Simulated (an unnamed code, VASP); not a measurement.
## One calculation of Ta, two programs

```xyz
2
Lattice="3.3211 0.0000 0.0000 0.0000 3.3211 0.0000 0.0000 0.0000 3.3204" Properties=species:S:1:pos:R:3 pbc="T T T"
Ta    1.6605    0.0000    2.4903
Ta    0.0000    1.6605    0.8301
```

Alike in both runs: functional PBE; k mesh 10 × 10 × 10; occupations gaussian, width 0.1 eV; no spin polarisation.

The unnamed code relaxed the structure, and its values are those at the end. VASP's run is a single point on that final structure, the one shown.

|  | VASP | unnamed code |
| --- | --- | --- |
| version | VASP 6.6.1 | unnamed code |
| potentials or method | VASP PAW PBE potentials, release 64 (Ta_pv), cutoff 520 eV | scalar-relativistic, plane waves, PAW |
| valence electrons in the cell | 22 | 26 |

|  | VASP | unnamed code | unnamed code less VASP |
| --- | --- | --- | --- |
| gap on the k mesh at the Fermi level (eV) | none | none | - |
| pressure (GPa) | 0.1 | 0.0 | -0.10 |

A gap of «none» marks a metal or a gap that the smearing closes. The functional is the same, so the differences come from potentials, cutoffs and numerics. VASP's potentials hold 22 valence electrons a cell and the unnamed code's 26, so a difference there can come from the potentials and not from the codes. The unnamed code's warnings: structure snapped to symmetry.

Spin-orbit coupling is off throughout.

Time and hardware:

|  | unnamed code | VASP |
| --- | --- | --- |
| wall time | 10 s | not given |
| run on | 2 threads | 1 core |
| processor | Arm Neoverse V1 | Intel Xeon 6975P-C (Granite Rapids) |
| launch command | `dft run input.yaml --threads 2 --pin off --max-ram 5120MiB --backend cpu --events-out ev --progress --plain --runs-dir out` | `mpirun -np 1 vasp_std > vasp.out` |

Each run was timed once on a host shared with other jobs, which can slow it. The unnamed code's time covers its whole relaxation, of 4 steps. The unnamed code was a development build.
